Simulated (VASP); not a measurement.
# HfTe2 in VASP: further runs

The runs below take HfTe2 through single point, with PBE+D3(BJ).

Program: VASP 6.6.1. These are calculated values, not measurements. Logs are shortened: lines on timing, memory, paths and dates and some standing lists are left out, and cuts for length are marked.

### 1 The cell of the first run

The cell holds a slab with vacuum, 3 atoms: a = 3.916 Å, b = 3.916 Å, c = 32.000 Å, α = 90.00°, β = 90.00°, γ = 120.00°.

### 2 Single point, PBE+D3(BJ)

File INCAR:

```
PREC = Accurate
ENCUT = 400
EDIFF = 1E-6
ISMEAR = 0
SIGMA = 0.1
LREAL = F
LASPH = T
NELM = 120
ALGO = Normal
ISIF = 2
LWAVE = F
LCHARG = F
LDIPOL = T
IDIPOL = 3
DIPOL = 0.5 0.5 0.500
GGA = PE
IVDW = 12
NBANDS = 18
GGA_COMPAT = F
NELMDL = -8
```

File KPOINTS:

```
regular mesh
0
Gamma
  12 12 1
```

File POSCAR:

```
HfTe2
1.0
    3.9156552397      0.0000000000      0.0000000000
   -1.9578276198      3.3910569100      0.0000000000
    0.0000000000      0.0000000000     32.0000000000
Hf Te
1 2
Direct
    0.0000000000      0.0000000000      0.5000000000
    0.3333333333      0.6666666667      0.5558779921
    0.6666666667      0.3333333333      0.4441220079
```

Potentials or basis: VASP PAW PBE potentials, release 64 (Hf_pv, Te).

Launch:

```console
cat potpaw_PBE.64/Hf_pv/POTCAR potpaw_PBE.64/Te/POTCAR > POTCAR
mpirun -np 1 vasp_std > vasp.out
```

OUTCAR:

```text
PREC = Accurate
   ENCUT = 400
   EDIFF = 1E-6
   ISMEAR = 0
   LREAL = F
   LASPH = T
   NELM = 120
   ISIF = 2
   GGA = PE
   IVDW = 12
   NELMDL = -8
 IVDW          = 12

 ion  position               nearest neighbor table
   1  0.000  0.000  0.500-   2 2.88   3 2.88   2 2.88   3 2.88   3 2.88   2 2.88
   2  0.333  0.667  0.556-   1 2.88   1 2.88   1 2.88
   3  0.667  0.333  0.444-   1 2.88   1 2.88   1 2.88

  LATTYP: Found a hexagonal cell.
 ALAT       =     3.9156552397
 C/A-ratio  =     8.1723231595

  Lattice vectors:

 A1 = (   3.9156552397,   0.0000000000,   0.0000000000)
 A2 = (  -1.9578276198,   3.3910569100,   0.0000000000)
 A3 = (   0.0000000000,   0.0000000000,  32.0000000000)

Analysis of symmetry for initial positions (statically):
=====================================================================
 Subroutine PRICEL returns:
 Original cell was already a primitive cell.

 Routine SETGRP: Setting up the symmetry group for a
 hexagonal supercell.

 Subroutine GETGRP returns: Found 12 space group operations
 (whereof 12 operations were pure point group operations)
 out of a pool of 24 trial point group operations.

The static configuration has the point symmetry D_3d.

Analysis of symmetry for dynamics (positions and initial velocities):
=====================================================================
 Subroutine PRICEL returns:
 Original cell was already a primitive cell.

 Routine SETGRP: Setting up the symmetry group for a
 hexagonal supercell.

 Subroutine GETGRP returns: Found 12 space group operations
 (whereof 12 operations were pure point group operations)
 out of a pool of 24 trial point group operations.

The dynamic configuration has the point symmetry D_3d.

 Subroutine INISYM returns: Found 12 space group operations
 (whereof 12 operations are pure point group operations),
 and found     1 'primitive' translations

----------------------------------------------------------------------------------------

                                     Primitive cell

  volume of cell :     424.9027

  direct lattice vectors                    reciprocal lattice vectors
     3.915655240  0.000000000  0.000000000     0.255385099  0.147446655  0.000000000
    -1.957827620  3.391056910  0.000000000     0.000000000  0.294893311  0.000000000
     0.000000000  0.000000000 32.000000000     0.000000000  0.000000000  0.031250000

  length of vectors
     3.915655240  3.915655240 32.000000000     0.294893311  0.294893311  0.031250000

  position of ions in fractional coordinates (direct lattice)
     0.000000000  0.000000000  0.500000000
     0.333333333  0.666666667  0.555877992
     0.666666667  0.333333333  0.444122008

  ion indices of the primitive-cell ions
   primitive index   ion index
                 1           1
                 2           2
                 3           3

----------------------------------------------------------------------------------------

 KPOINTS: regular mesh

Automatic generation of k-mesh.
 Grid dimensions read from file:
 generate k-points for:   12   12    1

 Generating k-lattice:

  Cartesian coordinates                     Fractional coordinates (reciprocal lattice)
     0.021282092  0.012287221  0.000000000     0.083333333  0.000000000  0.000000000
     0.000000000  0.024574443  0.000000000     0.000000000  0.083333333  0.000000000
     0.000000000  0.000000000  0.031250000     0.000000000  0.000000000  1.000000000

  Length of vectors
     0.024574443  0.024574443  0.031250000

  Shift w.r.t. Gamma in fractional coordinates (k-lattice)
     0.000000000  0.000000000  0.000000000

 Subroutine IBZKPT returns following result:
 ===========================================

 Found     19 irreducible k-points:

 Following reciprocal coordinates:
            Coordinates               Weight
  0.000000  0.000000  0.000000      1.000000
  0.083333  0.000000  0.000000      6.000000
  0.166667  0.000000  0.000000      6.000000
  0.250000  0.000000  0.000000      6.000000
  0.333333  0.000000  0.000000      6.000000
  0.416667  0.000000  0.000000      6.000000
[... 11 lines left out ...]
  0.333333  0.250000  0.000000     12.000000
  0.333333  0.333333  0.000000      2.000000
   k-points           NKPTS =     19   k-points in BZ     NKDIM =     19   number of bands    NBANDS=     18
   number of dos      NEDOS =    301   number of ions     NIONS =      3
   total plane-waves  NPLWV = 164640
   dimension x,y,z NGX =    28 NGY =   28 NGZ =  210
   dimension x,y,z NGXF=    56 NGYF=   56 NGZF=  420
   ions per type =               1   2
   NGX,Y,Z   is equivalent  to a cutoff of  11.89, 11.89, 10.91 a.u.
   NGXF,Y,Z  is equivalent  to a cutoff of  23.78, 23.78, 21.82 a.u.
 SYSTEM =  unknown system
   PREC   = accura    normal or accurate (medium, high low for compatibility)
   ISTART =      0    job   : 0-new  1-cont  2-samecut
   ICHARG =      2    charge: 1-file 2-atom 10-const
   ISPIN  =      1    spin polarized calculation?
   LNONCOLLINEAR =      F non collinear calculations
   LSORBIT =      F    spin-orbit coupling
   LASPH  =      T    aspherical Exc in radial PAW
   ENCUT  =  400.0 eV  29.40 Ry    5.42 a.u.   6.39  6.39 52.18*2*pi/ulx,y,z
   NELM   =    120;   NELMIN=  2; NELMDL= -8     # of ELM steps
   EDIFF  = 0.1E-05   stopping-criterion for ELM
   LREAL  =      F    real-space projection
   EDIFFG = 0.1E-04   stopping-criterion for IOM
   NSW    =      0    number of steps for IOM
   IBRION =     -1    ionic relax: 0-MD 1-quasi-New 2-CG
   NFREE  =      0    steps in history (QN), initial steepest desc. (CG)
   ISIF   =      2    stress and relaxation
   ISYM   =      2    0-nonsym 1-usesym 2-fastsym
   POTIM  = 0.5000    time-step for ionic-motion
   TEBEG  =    0.0;   TEEND  =   0.0 temperature during run
   PSTRESS=    0.0 pullay stress
   NELECT =      22.0000    total number of electrons
   NUPDOWN=      -1.0000    fix difference up-down
   EMIN   =  10.00;   EMAX   =-10.00  energy-range for DOS
   EFERMI =   0.00;   METHOD = LEGACY
   ISMEAR =     0;   SIGMA  =   0.10  broadening in eV -4-tet -1-fermi 0-gaus
   EFERMI_NEDOS =   21; number of points for ismear=-14 and -15
   IALGO  =     38    algorithm
   IMIX   =      4    mixing-type and parameters
     AMIX     =   0.40;   BMIX     =  1.00
     AMIX_MAG =   1.60;   BMIX_MAG =  1.00
  volume/ion in A,a.u.               =     141.63       955.80
  Fermi-wavevector in a.u.,A,eV,Ry     =   0.610172  1.153059  5.065590  0.372310
  Thomas-Fermi vector in A             =   1.665636
   LORBIT       =      0    0 simple, 1 ext, 2 COOP (PROOUT), +10 PAW based schemes
   GGA     = PE    functional components
   LHFCALC =     F    Hartree Fock is set to
   AEXX    =    0.0000 exact exchange contribution
   IVDW    =    12    specifies the selected vdW correction
   LEPSILON=     F    determine dielectric tensor
   LRPA    =     F    only Hartree local field effects (RPA)
 non-spin polarized calculation
 Gauss-broadening in eV      SIGMA  =   0.10
  energy-cutoff  :      400.00
  volume of cell :      424.90
 maximum number of plane-waves:      7777
 NGX is ok and might be reduce to    28
   NGX = 13   NGY = 13   NGZ =105

 dipolmoment           0.000000      0.000000      0.000000 electrons x Angstroem

 number of electron      22.0000000 magnetization

 dipolmoment           0.000000      0.000000     -0.000000 electrons x Angstroem

 Free energy of the ion-electron system (eV)
  ---------------------------------------------------
  ext. energy  EPLUGINS =         0.00000000
  ---------------------------------------------------
  free energy    TOTEN  =       -18.65768816 eV

  energy without entropy =      -18.65192263  energy(sigma->0) =      -18.65480540

 E-fermi :  -2.5358     XC(G=0):  -2.3906

 val. band max:       -2.5544778666   @ k =   0.4167   0.0000   0.0000
 cond. band min:      -2.4931475548   @ k =   0.0833   0.0000   0.0000
 fundamental gap:      0.0613303118
 Fermi energy:        -2.5358313560

 k-point     1 :       0.0000    0.0000    0.0000
  band No.  band energies     occupation
      1     -34.0644      2.00000
      2     -34.0644      2.00000
      3     -34.0561      2.00000
      4     -14.5724      2.00000
      5     -13.5828      2.00000
      6      -7.1180      2.00000
[... 10 lines left out ...]
     17       1.6501      0.00000
     18       1.7758      0.00000

 k-point     2 :       0.0833    0.0000    0.0000
  band No.  band energies     occupation
      1     -34.0696      2.00000
      2     -34.0656      2.00000
      3     -34.0549      2.00000
      4     -14.4982      2.00000
      5     -13.5544      2.00000
      6      -7.0299      2.00000
[... 10 lines left out ...]
     17       1.5687      0.00000
     18       1.9042      0.00000

 k-point     3 :       0.1667    0.0000    0.0000
  band No.  band energies     occupation
      1     -34.0837      2.00000
      2     -34.0689      2.00000
      3     -34.0518      2.00000
      4     -14.2851      2.00000
      5     -13.4742      2.00000
      6      -6.7827      2.00000
[... 10 lines left out ...]
     17       1.9772      0.00000
     18       2.2350      0.00000

 k-point     4 :       0.2500    0.0000    0.0000
  band No.  band energies     occupation
      1     -34.1029      2.00000
      2     -34.0733      2.00000
      3     -34.0475      2.00000
      4     -13.9650      2.00000
      5     -13.3564      2.00000
      6      -6.4856      2.00000
[... 270 lines left out ...]
      4     -13.1850      2.00000
      5     -13.0861      2.00000
      6      -6.8626      2.00000
[... 10 lines left out ...]
     17       2.4635      0.00000
     18       3.2595      0.00000

 k-point    18 :       0.3333    0.2500    0.0000
  band No.  band energies     occupation
      1     -34.1270      2.00000
      2     -34.1049      2.00000
      3     -34.0375      2.00000
      4     -13.0511      2.00000
      5     -12.9916      2.00000
      6      -7.0082      2.00000
[... 10 lines left out ...]
     17       2.4235      0.00000
     18       3.3902      0.00000

 k-point    19 :       0.3333    0.3333    0.0000
  band No.  band energies     occupation
      1     -34.1176      2.00000
      2     -34.1176      2.00000
      3     -34.0369      2.00000
      4     -12.9799      2.00000
      5     -12.9799      2.00000
      6      -6.7949      2.00000
[... 10 lines left out ...]
     17       2.1878      0.00000
     18       4.0499      0.00000

------------------------ aborting loop because EDIFF is reached ----------------------------------------

 vacuum level on the upper side and lower side of the slab       (xc-potential included)        -0.006        -0.006

 Edisp (eV)   -0.90846

 E8    (eV) :    -0.4636

  FORCE on cell =-STRESS in cart. coord.  units (eV):
  Direction    XX          YY          ZZ          XY          YZ          ZX
  --------------------------------------------------------------------------------------
  -------------------------------------------------------------------------------------
  Total      -0.19308    -0.19308    -0.05101    -0.00000     0.00000    -0.00000
  in kB      -0.72806    -0.72806    -0.19235    -0.00000     0.00000    -0.00000
  external pressure =       -0.55 kB  Pullay stress =        0.00 kB

 VOLUME and BASIS-vectors are now :
 -----------------------------------------------------------------------------
  energy-cutoff  :      400.00
  volume of cell :      424.90
      direct lattice vectors                 reciprocal lattice vectors
     3.915655240  0.000000000  0.000000000     0.255385099  0.147446655  0.000000000
    -1.957827620  3.391056910  0.000000000     0.000000000  0.294893311  0.000000000
     0.000000000  0.000000000 32.000000000     0.000000000  0.000000000  0.031250000

 POSITION                                       TOTAL-FORCE (eV/Angst)
 -----------------------------------------------------------------------------------
      0.00000      0.00000     16.00000        -0.000000      0.000000      0.000000
     -0.00000      2.26070     17.78810         0.000000      0.000000     -0.008833
      1.95783      1.13035     14.21190        -0.000000      0.000000      0.008833
 -----------------------------------------------------------------------------------
    total drift:                               -0.000000     -0.000000     -0.000000

  FREE ENERGIE OF THE ION-ELECTRON SYSTEM (eV)
  ---------------------------------------------------
  free  energy   TOTEN  =       -19.5661512472 eV

  energy  without entropy=      -19.5603857101  energy(sigma->0) =      -19.56326848

 vacuum level on the upper side and lower side of the slab         2.158         2.158
```

Wall time 2.7 min (1 thread of Intel Xeon 8481C, shared host); peak memory 0.48 GiB.

Results:

```yaml
Free_energy: -19.5662 eV
Largest_force: 0.009 eV/Å
Band_gap_on_the_k_mesh: zero (bands 11 and 12 overlap by 0.50 eV)
Dispersion_energy_per_atom: -0.303 eV
```

Forces in eV/Å, atoms in the order of the input:
```
Hf   0.000  0.000  0.000
Te   0.000  0.000 -0.009
Te   0.000  0.000  0.009
```

Levels at points of the mesh, in eV from the Fermi level:
```tsv
k point	band 7	band 8	band 9	band 10	band 11	band 12	band 13	band 14	band 15	band 16
(0.00, 0.00, 0.00)	-1.97	-1.97	-1.53	0.44	0.44	0.94	0.96	0.96	3.82	4.19
(0.50, 0.00, 0.00)	-3.76	-2.65	-2.17	-1.88	-0.99	-0.06	2.55	2.65	3.48	4.31
```

Caveat: spin-orbit coupling is left out, which moves the levels of the heavy elements.

### 3 Single point, PBE+D3(BJ)

This run uses another cell than the first one.

File INCAR:

```
SYSTEM = HfTe2
PREC     = Accurate       ! precision mode
ENCUT    = 400            ! plane-wave cutoff, eV
EDIFF    = 1E-6           ! SCF threshold, eV
ISMEAR   = 0              ! smearing method
SIGMA    = 0.1            ! smearing width, eV
LREAL    = .False.        ! projectors in reciprocal space
LASPH    = .True.         ! aspherical terms in the spheres
NELM     = 120            ! most SCF steps
ALGO     = Normal         ! electronic algorithm
ISIF     = 2              ! what is computed and relaxed
LWAVE    = .False.        ! write WAVECAR
LCHARG   = .True.         ! write CHGCAR
LDIPOL   = .True.       
IDIPOL   = 3            
DIPOL    = 0.5 0.5 0.255
GGA      = PE             ! functional
IVDW     = 12             ! dispersion correction
LELF     = .True.         ! ELF
LVHAR    = .True.       
LVACPOTAV= .True.       
NBANDS   = 18             ! bands
GGA_COMPAT= .False.      
NELMDL   = -8
```

File KPOINTS:

```
Automatic mesh
0
Gamma
  9 9 1
  0 0 0
```

File POSCAR:

```
HfTe2
1.0
    3.9047441923      0.0000000000      0.0000000000
   -1.9523720961      3.3816076658      0.0000000000
    0.0000000000      0.0000000000     24.6797097392
Hf Te
1 2
Direct
    0.0000000000      0.0000000000      0.2550648894
    0.3333333333      0.6666666667      0.3277937607
    0.6666666667      0.3333333333      0.1823360180
```

Potentials or basis: VASP PAW PBE potentials, release 64 (Hf_pv, Te).

Launch:

```console
cat potpaw_PBE.64/Hf_pv/POTCAR potpaw_PBE.64/Te/POTCAR > POTCAR
mpirun -np 1 vasp_std > vasp.out
```

Wall time 98 s (1 thread of Intel Xeon 8481C, shared host); peak memory 0.36 GiB.

Results (log left out):

| Property | Result |
| --- | --- |
| Free energy | -19.5641 eV |
| Largest force | 0.046 eV/Å |
| Band gap on the k mesh | zero (bands 11 and 12 overlap by 0.53 eV) |
| Dispersion energy per atom | -0.304 eV |

Forces in eV/Å, atoms in the order of the input:
```
Hf   0.000  0.000  0.000
Te   0.000  0.000 -0.046
Te   0.000  0.000  0.046
```

Levels at points of the mesh, in eV from the Fermi level:
```csv
k point,band 9,band 10,band 11,band 12,band 13,band 14
"(0.00, 0.00, 0.00)",-1.51,0.53,0.53,0.97,1.03,1.03
```

Caveat: spin-orbit coupling is left out, which moves the levels of the heavy elements.

### 4 Single point, PBE+D3(BJ)

This run uses another cell than the first one.

File INCAR:

```
SYSTEM = HfTe2
PREC     = Accurate       ! precision mode
ENCUT    = 400            ! plane-wave cutoff, eV
EDIFF    = 1E-6           ! SCF threshold, eV
ISMEAR   = 0              ! smearing method
SIGMA    = 0.1            ! smearing width, eV
LREAL    = .FALSE.        ! projectors in reciprocal space
LASPH    = .TRUE.         ! aspherical terms in the spheres
NELM     = 120            ! most SCF steps
ALGO     = Normal         ! electronic algorithm
ISIF     = 2              ! what is computed and relaxed
LWAVE    = .FALSE.        ! write WAVECAR
LCHARG   = .FALSE.        ! write CHGCAR
LDIPOL   = .TRUE.       
IDIPOL   = 3            
DIPOL    = 0.5 0.5 0.304
GGA      = PE             ! functional
IVDW     = 12             ! dispersion correction
NBANDS   = 18             ! bands
GGA_COMPAT= .FALSE.      
NELMDL   = -8
```

File KPOINTS:

```
regular mesh
0
G
  9 9 1
  0 0 0
```

File POSCAR:

```
HfTe2
1.0
    3.9047444234      0.0000000000      0.0000000000
   -1.9523722117      3.3816078659      0.0000000000
    0.0000000000      0.0000000000     19.0898546503
Hf Te
1 2
Direct
    0.0000000000      0.0000000000      0.3035605787
    0.3333333333      0.6666666667      0.3975857747
    0.6666666667      0.3333333333      0.2095353827
```

Launch:

```console
cat potpaw_PBE.64/Hf_pv/POTCAR potpaw_PBE.64/Te/POTCAR > POTCAR
mpirun -np 1 vasp_std > vasp.out
```

It took 78 s on 1 thread of Intel Xeon 8481C, shared host; peak memory 0.31 GiB.

The run converged. Its results:

```yaml
Free_energy: -19.5660 eV
Largest_force: 0.046 eV/Å
Band_gap_on_the_k_mesh: zero (bands 11 and 12 overlap by 0.53 eV)
Dispersion_energy_per_atom: -0.305 eV
```

Forces on the atoms (eV/Å):
```
Hf   0.000  0.000  0.000
Te   0.000  0.000 -0.046
Te   0.000  0.000  0.046
```

Levels at points of the mesh, in eV from the Fermi level:
```tsv
k point	band 7	band 8	band 9	band 10	band 11	band 12	band 13	band 14	band 15	band 16
(0.00, 0.00, 0.00)	-1.89	-1.89	-1.51	0.53	0.53	0.97	1.03	1.03	3.86	4.24
```

Caveat: spin-orbit coupling is left out, which moves the levels of the heavy elements.

(Part 1 of 2 ends here.)

The gap in the log of VASP goes by the Fermi energy; the results here count the filled bands.